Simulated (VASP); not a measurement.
Crystal: InReS4.

```
In Re S
1.0
     4.27861    0.00000    0.00000
     0.00000    4.27861    0.00000
     0.00000    0.00000    6.05082
In Re S
1 1 4
Cartesian
  0.0000 0.0000 0.0000
  2.1393 2.1393 3.0254
  2.1393 0.0000 4.3964
  0.0000 2.1393 1.6544
  2.1393 0.0000 1.6544
  0.0000 2.1393 4.3964
```

The cell was generated, and may not be a known phase.

```yaml
Program: VASP 6.6.1
Task: relaxation of cell and atoms
Functional: PBE
Potentials_or_basis: VASP PAW PBE potentials, release 64 (In_d, Re, S)
Cutoff: 600 eV
k_mesh: 4 × 4 × 4
Occupations: gaussian, width 0.1 eV
Spin: collinear spin
Starting_moments: "[0.0, 1.0, 0.0, 0.0, 0.0, 0.0] μB"
```

At the start: pressure 0.1 GPa; volume 18.46 Å³/atom.

Q: Where does the relaxation end?

A: Over 6 steps the energy falls by 16.3 meV/atom and the volume is 18.70 Å³/atom (+1.3 %); space group P4/mmm (No. 123, to 0.1 Å) before and after; moment 0.00 μB per cell.

Step by step:
```tsv
step	energy change (eV)	largest force (eV/Å)	pressure (GPa)	volume (Å³)
1	0.0000	0.5841	0.15	110.77
2	-0.0632	0.2800	0.29	111.04
3	-0.0890	0.0848	0.71	111.33
4	-0.0935	0.0122	-0.91	113.02
5	-0.0942	0.0162	-0.47	112.54
6	-0.0980	0.0189	-0.06	112.21
```

Final structure:
```cif
data_structure
_symmetry_space_group_name_H-M 'P 1'
_symmetry_Int_Tables_number 1
_cell_length_a 4.2255
_cell_length_b 4.2255
_cell_length_c 6.2845
_cell_angle_alpha 90.000
_cell_angle_beta 90.000
_cell_angle_gamma 90.000
_cell_volume 112.21
loop_
_atom_site_label
_atom_site_type_symbol
_atom_site_fract_x
_atom_site_fract_y
_atom_site_fract_z
_atom_site_occupancy
In1 In 0.00000 0.00000 0.00000 1
Re1 Re 0.50000 0.50000 0.50000 1
S1 S 0.50000 0.00000 0.71666 1
S2 S 0.00000 0.50000 0.28334 1
S3 S 0.50000 0.00000 0.28334 1
S4 S 0.00000 0.50000 0.71666 1
```

Caveat: the k points lie up to 0.37 Å⁻¹ apart in the final cell, too coarse for converged energies and pressures of a metal.

Timing: the PBE cell relaxation behind this (6 atoms in its input) needed 9.5 min of wall time on one MPI rank of Intel Xeon 8259CL. Command: `mpirun -np 1 vasp_std > vasp.out`. The host was shared with other jobs.
